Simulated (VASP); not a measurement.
# LaTlPd (P1) in VASP: a series of runs

The runs below take LaTlPd through single point, with LDA.

Program: VASP 6.6.1. These are calculated values, not measurements. Logs are shortened: lines on timing, memory, paths and dates and some standing lists are left out, and cuts for length are marked.

## Step 1: The cell of the first run

The typed cell holds 18 atoms: a = 7.495 Å, b = 7.495 Å, c = 7.441 Å, α = 90.00°, β = 90.00°, γ = 120.00°.

## Step 2: Single point, LDA

File INCAR:

```
ALGO     = Normal         # electronic algorithm
EDIFF    = 1E-6           # SCF threshold, eV
ENCUT    = 520            # plane-wave cutoff, eV
GGA      = CA             # functional
ISIF     = 2              # what is computed and relaxed
ISMEAR   = -1             # smearing method
LASPH    = True           # aspherical terms in the spheres
LCHARG   = False          # write CHGCAR
LREAL    = Auto         
LWAVE    = False          # write WAVECAR
NBANDS   = 117            # bands
NELM     = 100            # most SCF steps
PREC     = Accurate       # precision mode
SIGMA    = 0.3            # smearing width, eV
```

File KPOINTS:

```
k-points
0
Gamma
  2 2 2
```

File POSCAR:

```
LaTlPd
1.0
    7.4952200000      0.0000000000      0.0000000000
   -3.7476100000      6.4910510000      0.0000000000
    0.0000000000      0.0000000000      7.4411570000
La Tl Pd
6 6 6
Direct
    0.5794296628      0.0218146491      0.2656307346
    0.3415074773      0.4010752650      0.2626204500
   -0.0574400834      0.5939716080      0.2645018779
    0.5278302132      0.0179323811      0.7532027613
    0.3677940123      0.3734372138      0.7510256805
    0.0023668899      0.6220872398      0.8040416295
    0.2278555834     -0.0316127542      0.0327637221
    0.6927692313      0.7407275031     -0.0028893356
    0.0097695015      0.2890441009     -0.0320649060
    0.2260619957      0.0096286410      0.5340164171
    0.7127344747      0.7385244701      0.5610686618
   -0.0333091744      0.2961461865      0.5590528462
    0.2937319284      0.6827245696      0.0532712856
    0.6006544726      0.3380654381     -0.0152126880
    0.0179557331      0.0088275381      0.2580915844
    0.3065212483      0.6775636180      0.5119902725
    0.6426573129      0.3635004562      0.5646030584
   -0.0193734712      0.0094437711      0.7762233749
```

Potentials or basis: VASP PAW LDA potentials, release 64 (La, Tl_d, Pd).

Started as:

```console
$ cat potpaw_LDA.64/La/POTCAR potpaw_LDA.64/Tl_d/POTCAR potpaw_LDA.64/Pd/POTCAR > POTCAR
$ mpirun -np 1 vasp_std > vasp.out
```

OUTCAR:

```text
EDIFF = 1E-6
   ENCUT = 520
   GGA = CA
   ISIF = 2
   ISMEAR = -1
   LASPH = True
   LREAL = Auto
   NELM = 100
   PREC = Accurate

 ion  position               nearest neighbor table
   1  0.579  0.022  0.266-  13 2.85  16 2.99   7 3.01  14 3.10  17 3.24  10 3.28   8 3.31  15 3.34
                            12 3.38  11 3.53   9 3.59   4 3.65
   2  0.342  0.401  0.263-  15 2.72  13 2.79  16 2.89  14 3.03   9 3.10   8 3.26  17 3.30  10 3.30
                            12 3.34   7 3.38  11 3.47   5 3.65
   3  0.943  0.594  0.265-  13 2.84  15 2.87  17 3.02   7 3.07  16 3.08  14 3.11  12 3.20   8 3.28
                            11 3.30   9 3.39  10 3.41   6 3.45
   4  0.528  0.018  0.753-  17 2.68  10 2.76  14 2.78  16 2.87   7 2.95  13 3.16  12 3.22  11 3.35
                             8 3.42   5 3.43  18 3.43   9 3.52   6 3.57   1 3.65
   5  0.368  0.373  0.751-  17 2.52  14 2.57  18 2.83  10 2.88   9 2.92  11 3.02  16 3.10  12 3.11
                             8 3.19   7 3.40   4 3.43  13 3.47   2 3.65
   6  0.002  0.622  0.804-  13 2.72   9 2.80   7 2.85  12 2.95  18 3.00  17 3.00  14 3.00  16 3.02
                             8 3.21  10 3.23  11 3.26   3 3.45   4 3.57
   7  0.228  0.968  0.033-  15 2.42  13 2.43  18 2.78  14 2.81   6 2.85   4 2.95   1 3.01   3 3.07
                             2 3.38   5 3.40   8 3.50   9 3.55  10 3.72  10 3.74
   8  0.693  0.741  0.997-  18 2.66  14 2.74  13 2.83  15 2.98   5 3.19   6 3.21  11 3.25   2 3.26
                             3 3.28   1 3.31   4 3.42   7 3.50   9 3.58
   9  0.010  0.289  0.968-  18 2.45  13 2.71   6 2.80   5 2.92  15 3.03  12 3.06   2 3.10  14 3.27
[... 5 lines left out ...]
  12  0.967  0.296  0.559-  17 2.72  18 2.73  16 2.74   6 2.95   9 3.06   5 3.11   3 3.20   4 3.22
                            15 3.26   2 3.34   1 3.38  10 3.55  11 3.62
  13  0.294  0.683  0.053-   7 2.43   9 2.71   6 2.72   2 2.79   8 2.83   3 2.84   1 2.85   4 3.16
                            16 3.42   5 3.47
  14  0.601  0.338  0.985-   5 2.57   8 2.74   4 2.78   7 2.81   6 3.00   2 3.03   1 3.10   3 3.11
                            17 3.14   9 3.27
  15  0.018  0.009  0.258-   7 2.42  10 2.58   2 2.72   3 2.87   8 2.98   9 3.03  11 3.13  12 3.26
                             1 3.34
  16  0.307  0.678  0.512-  12 2.74  10 2.84  11 2.87   4 2.87   2 2.89   1 2.99   6 3.02   3 3.08
                             5 3.10  13 3.42
  17  0.643  0.364  0.565-   5 2.52  11 2.59   4 2.68  12 2.72  10 2.92   6 3.00   3 3.02  14 3.14
                             1 3.24   2 3.30
  18  0.981  0.009  0.776-   9 2.45  10 2.57  11 2.58   8 2.66  12 2.73   7 2.78   5 2.83   6 3.00
                             4 3.43

  LATTYP: Found a hexagonal cell.
 ALAT       =     7.4952200000
 C/A-ratio  =     0.9927870029

  Lattice vectors:

 A1 = (   7.4952200000,   0.0000000000,   0.0000000000)
 A2 = (  -3.7476100000,   6.4910510000,   0.0000000000)
 A3 = (   0.0000000000,   0.0000000000,   7.4411570000)

Analysis of symmetry for initial positions (statically):
=====================================================================
 Subroutine PRICEL returns:
 Original cell was already a primitive cell.

 Routine SETGRP: Setting up the symmetry group for a
[... 152 lines left out ...]
   IALGO  =     38    algorithm
   IMIX   =      4    mixing-type and parameters
     AMIX     =   0.40;   BMIX     =  1.00
     AMIX_MAG =   1.60;   BMIX_MAG =  1.00
  volume/ion in A,a.u.               =      20.11       135.73
  Fermi-wavevector in a.u.,A,eV,Ry     =   1.352192  2.555272 24.877197  1.828422
  Thomas-Fermi vector in A             =   2.479551
   LORBIT       =      0    0 simple, 1 ext, 2 COOP (PROOUT), +10 PAW based schemes
   GGA     = CA    functional components
   LHFCALC =     F    Hartree Fock is set to
   AEXX    =    0.0000 exact exchange contribution
   IVDW    =     0    specifies the selected vdW correction
   LEPSILON=     F    determine dielectric tensor
   LRPA    =     F    only Hartree local field effects (RPA)
 non-spin polarized calculation
  energy-cutoff  :      520.00
  volume of cell :      362.03
 maximum number of plane-waves:      9776
 NGX is ok and might be reduce to    56
   NGX = 27   NGY = 27   NGZ = 27

 number of electron     203.9999996 magnetization

 Free energy of the ion-electron system (eV)
  ---------------------------------------------------
  ext. energy  EPLUGINS =         0.00000000
  ---------------------------------------------------
  free energy    TOTEN  =       -96.45096173 eV

  energy without entropy =      -93.75791345  energy(sigma->0) =      -95.10443759

 E-fermi :  11.3192     XC(G=0): -12.1604

 val. band max:       11.2855812516   @ k =   0.5000   0.5000   0.0000
 cond. band min:      11.3236326866   @ k =   0.5000   0.5000   0.5000
 fundamental gap:      0.0380514349
 Fermi energy:        11.3191882063

 k-point     1 :       0.0000    0.0000    0.0000
  band No.  band energies     occupation
      1     -21.0506      2.00000
      2     -20.9345      2.00000
      3     -20.8563      2.00000
      4     -20.8245      2.00000
      5     -20.7253      2.00000
      6     -20.6738      2.00000
[... 925 lines left out ...]
    113      13.0683      0.00586
    114      13.1062      0.00516
 [bands above 114 left out]

------------------------ aborting loop because EDIFF is reached ----------------------------------------

  FORCE on cell =-STRESS in cart. coord.  units (eV):
  Direction    XX          YY          ZZ          XY          YZ          ZX
  --------------------------------------------------------------------------------------
  -------------------------------------------------------------------------------------
  Total       55.2095795     60.6105419     55.3466654     -5.4054820      4.1062642     -1.6677091
  in kB      244.3346993    268.2371188    244.9413844    -23.9224213     18.1726220     -7.3805887
  external PRESSURE =     252.5044008 kB  Pullay stress =       0.0000000 kB

 VOLUME and BASIS-vectors are now :
 -----------------------------------------------------------------------------
  energy-cutoff  :      520.00
  volume of cell :      362.03
      direct lattice vectors                 reciprocal lattice vectors
     7.495220000  0.000000000  0.000000000     0.133418365  0.077029128  0.000000000
    -3.747610000  6.491051000  0.000000000     0.000000000  0.154058257  0.000000000
     0.000000000  0.000000000  7.441157000     0.000000000  0.000000000  0.134387703

 POSITION                                       TOTAL-FORCE (eV/Angst)
 -----------------------------------------------------------------------------------
      4.26120      0.14160      1.97660         1.187104      0.526673      0.691742
      1.05660      2.60340      1.95420         1.259505      0.638129      0.806050
      4.83872      3.85550      1.96820        -0.370865     -1.022136      1.000322
      3.88900      0.11640      5.60470         4.059512     -1.539949      1.473217
      1.35720      2.42400      5.58850        -1.453452      2.583049      1.112180
     -2.31360      4.03800      5.98300        -1.495902      0.267579     -2.298012
[... 10 lines left out ...]
      3.45460      2.35950      4.20130         1.071235     -0.580469     -2.129928
      7.31462      0.06130      5.77600         0.048845     -1.203467     -0.098895
 -----------------------------------------------------------------------------------
    total drift:                                0.000238      0.002353      0.001858

  FREE ENERGIE OF THE ION-ELECTRON SYSTEM (eV)
  ---------------------------------------------------
  free  energy   TOTEN  =       -96.4509617326 eV

  energy  without entropy=      -93.7579134542  energy(sigma->0) =      -95.10443759
```

OSZICAR:

```text
N       E                     dE             d eps       ncg     rms          rms(c)
DAV:   1     0.299687270370E+04    0.29969E+04   -0.74852E+04  1943   0.270E+03
DAV:   2     0.906970880831E+03   -0.20899E+04   -0.19782E+04  2168   0.706E+02
DAV:   3     0.188361420932E+03   -0.71861E+03   -0.68206E+03  2256   0.316E+02
[... 32 lines left out ...]
DAV:  36    -0.964509573052E+02   -0.13911E-05   -0.13897E-05  1080   0.160E-03    0.757E-04
DAV:  37    -0.964509585763E+02   -0.12710E-05   -0.12682E-05  1056   0.147E-03    0.811E-04
DAV:  38    -0.964509597210E+02   -0.11448E-05   -0.11434E-05  1056   0.145E-03    0.832E-04
DAV:  39    -0.964509607780E+02   -0.10570E-05   -0.10550E-05  1056   0.132E-03    0.864E-04
DAV:  40    -0.964509617326E+02   -0.95458E-06   -0.95226E-06  1056   0.130E-03
   1 F= -.96450962E+02 E0= -.95104438E+02  d E =-.269305E+01
```

stdout:

```text
POSCAR found type information on POSCAR LaTlPd
 POSCAR found :  3 types and      18 ions
 scaLAPACK will be used
 LDA part: xc-table for (Slater(with rela. corr.)+CA(PZ))
 , standard interpolation
 POSCAR, INCAR and KPOINTS ok, starting setup
 FFT: planning ... GRIDC
 FFT: planning ... GRID_SOFT
 FFT: planning ... GRID
 WAVECAR not read
 entering main loop
```

Run time: 37 min. Hardware: 1 thread of Intel Xeon 8259CL, shared host; peak memory 0.49 GiB.

What came out:

| Quantity | Value |
| --- | --- |
| Free energy | -96.4510 eV |
| Pressure | 25.3 GPa |
| Largest force | 4.585 eV/Å |
| Band gap on the k mesh | zero (bands 102 and 103 overlap by 0.28 eV) |

Forces in eV/Å, atoms in the order of the input:
```
La   1.187  0.527  0.692
La   1.260  0.638  0.806
La  -0.371 -1.022  1.000
La   4.060 -1.540  1.473
La  -1.453  2.583  1.112
La  -1.496  0.268 -2.298
Tl  -0.937  3.848 -0.677
Tl  -0.599  0.462  0.781
Tl  -2.016 -1.036  3.356
Tl  -0.313 -1.393 -2.725
Tl  -1.031  1.258 -1.740
Tl   0.336 -1.277 -1.747
Pd   2.675 -1.670 -0.172
Pd   1.417 -0.037  1.373
Pd  -3.826  0.004  1.230
Pd  -0.011  0.171 -0.235
Pd   1.071 -0.580 -2.130
Pd   0.049 -1.203 -0.099
```

Caveat: the k points lie up to 0.48 Å⁻¹ apart; the atoms stand as in a frame of molecular dynamics; so wide a smearing shifts energies and pressures; spin-orbit coupling is left out, which moves the levels of the heavy elements; forces of over 1 eV/Å act on the atoms, so gaps and moduli don't describe the material at rest.

## Step 3: Single point, LDA

This run uses another cell than the first one, of 21.03 Å³/atom.

File INCAR:

```
SYSTEM = LaTlPd
ALGO = Normal
EDIFF = 1E-6
ENCUT = 520
GGA = CA
ISIF = 2
ISMEAR = -1
LASPH = .TRUE.
LCHARG = .FALSE.
LREAL = Auto
LWAVE = .FALSE.
NBANDS = 117
NELM = 60
PREC = Accurate
SIGMA = 0.3
```

File KPOINTS:

```
k-points
0
G
  2 2 2
  0 0 0
```

File POSCAR:

```
LaTlPd
1.0
    7.5887880000      0.0000000000      0.0000000000
   -3.7943940000      6.5720840000      0.0000000000
    0.0000000000      0.0000000000      7.5910360000
La Tl Pd
6 6 6
Direct
    0.5534482459      0.0018715525      0.2103665429
    0.3888016648      0.4325416413      0.2568819328
   -0.0881684761      0.6194686495      0.2379517104
    0.5410711977      0.0019172001      0.7617537316
    0.3506067707      0.3794230262      0.7360918852
   -0.0336742580      0.6026398932      0.7328248740
    0.2245093823     -0.0026475620     -0.0181134696
    0.6537467908      0.7452430614     -0.0138979712
   -0.0412830437      0.3247980397     -0.0071531738
    0.2116418984      0.0375832080      0.5371071880
    0.6614251202      0.7561984905      0.5145937919
   -0.0353323365      0.2525226397      0.4752974429
    0.2619287423      0.6612970863      0.0658408154
    0.6186530311      0.3479413836     -0.0410352421
   -0.0576516175      0.0321511411      0.2020672804
    0.2141056605      0.6887008748      0.4478571831
    0.6692303441      0.3525061457      0.5067292528
   -0.0566610543      0.0355290651      0.7798803747
```

Potentials or basis: VASP PAW LDA potentials, release 64 (La, Tl_d, Pd).

Started as:

```console
$ cat potpaw_LDA.64/La/POTCAR potpaw_LDA.64/Tl_d/POTCAR potpaw_LDA.64/Pd/POTCAR > POTCAR
$ mpirun -np 1 vasp_std > vasp.out
```

Run time: 39 min. Hardware: 1 thread of Intel Xeon 8259CL, shared host; peak memory 0.5 GiB.

It converged, with:

```
Free energy            : -99.1112 eV
Pressure               : 16.1 GPa
Largest force          : 3.834 eV/Å
Band gap on the k mesh : zero (bands 102 and 103 overlap by 0.32 eV)
```

Forces on the atoms (eV/Å):
```
La  -0.613  1.875  2.749
La  -0.430 -1.912 -0.098
La  -0.501  0.222  0.258
La   0.497  0.175 -1.818
La  -1.165  3.310  1.546
La  -0.760  1.175 -0.228
Tl  -1.819  0.272  0.924
Tl   1.534 -1.020 -0.977
Tl   0.756 -2.517  0.295
Tl   0.453 -2.220 -2.815
Tl   0.878  0.638  0.104
Tl  -0.390  0.395  0.340
Pd   0.499  1.068 -1.061
Pd  -0.522  0.258  0.770
Pd   0.946 -0.595  0.000
Pd   2.013  0.077  0.359
Pd  -1.392 -0.492 -0.193
Pd   0.016 -0.709 -0.155
```

Stress tensor (GPa, compression positive):
```
15.27 -0.29  0.42
-0.29 17.33  1.52
 0.42  1.52 15.62
```

Levels at points of the mesh, in eV from the Fermi level:
```
           k point  band 98  band 99  band 100  band 101  band 102  band 103  band 104  band 105  band 106  band 107
(0.00, 0.00, 0.00)    -0.71    -0.59     -0.27      0.20      0.25      0.37      0.44      0.74      1.04      1.12
(0.50, 0.00, 0.00)    -1.07    -0.87     -0.70     -0.39     -0.12     -0.07      0.22      0.57      0.68      0.78
(0.00, 0.50, 0.00)    -1.10    -0.92     -0.38     -0.21     -0.16     -0.02      0.32      0.47      0.65      0.70
(0.50, 0.50, 0.00)    -1.04    -0.99     -0.46     -0.33     -0.12      0.07      0.37      0.53      0.60      0.77
(0.00, 0.00, 0.50)    -0.82    -0.68     -0.49     -0.29     -0.21      0.01      0.21      0.44      0.84      0.96
(0.50, 0.00, 0.50)    -1.08    -0.88     -0.41     -0.15      0.03      0.08      0.21      0.42      0.65      1.07
(0.00, 0.50, 0.50)    -0.99    -0.90     -0.50     -0.32     -0.28     -0.03      0.29      0.45      0.72      0.90
(0.50, 0.50, 0.50)    -0.93    -0.78     -0.59     -0.32      0.02      0.17      0.35      0.50      0.70      0.91
```

Caveat: the k points lie up to 0.48 Å⁻¹ apart; the atoms stand as in a frame of molecular dynamics; so wide a smearing shifts energies and pressures; spin-orbit coupling is left out, which moves the levels of the heavy elements; forces of over 1 eV/Å act on the atoms, so gaps and moduli don't describe the material at rest.

The gap in the log of VASP goes by the Fermi energy; the results here count the filled bands.